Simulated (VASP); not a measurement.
# Mn: single point with PBEsol

Crystal: Mn.

```
Mn
1.0
    -1.37816    1.37816    1.37816
     1.37816   -1.37816    1.37816
     1.37816    1.37816   -1.37816
Mn
1
Direct
  0.00000 0.00000 0.00000
```

This isn't the form of Mn at room conditions, which is a 58-atom cubic cell.

```json
{"Program": "VASP 6.6.1", "Task": "single point", "Functional": "PBEsol", "Potentials or basis": "VASP PAW PBE potentials, release 64 (Mn_pv)", "Cutoff": "520 eV", "k mesh": "28 × 28 × 28", "Occupations": "gaussian, width 0.1 eV", "Spin": "collinear spin, ferromagnetic start", "Starting moments": "[0.71] μB"}
```

```json
{
 "Pressure": "0.1 GPa",
 "Net moment": "0.67 μB per cell",
 "Site moments": "Mn +0.66 μB",
 "Valence electrons inside the program's atomic spheres": "Mn 12.04"
}
```

Levels at points of the mesh, in eV from the Fermi level:
Spin up:
```tsv
k point	band 4	band 5	band 6	band 7	band 8	band 9	band 10	band 11
(0.00, 0.00, 0.00)	-8.83	-1.87	-1.87	-1.87	0.01	0.01	23.95	23.95
(0.50, 0.00, 0.00)	-5.29	-3.36	0.04	0.32	0.65	1.77	9.41	18.13
(0.50, 0.50, 0.50)	-5.22	-5.22	1.39	1.39	1.39	10.74	10.74	10.74
```
Spin down:
```
           k point  band 3  band 4  band 5  band 6  band 7  band 8  band 9  band 10
(0.00, 0.00, 0.00)  -47.39   -8.70   -1.30   -1.30   -1.30    0.80    0.80    23.98
(0.50, 0.00, 0.00)  -47.40   -4.89   -2.85    0.77    0.78    1.12    2.43     9.86
(0.50, 0.50, 0.50)  -47.98   -4.70   -4.70    2.05    2.05    2.05   10.90    10.90
```

Wall time 100 s on 1 thread of Intel(R) Xeon(R) 6975P-C (Granite Rapids), on a shared host, peak memory 0.26 GiB.

Caveat: the PAW data sets were made with another functional, which shifts forces and pressure a little.
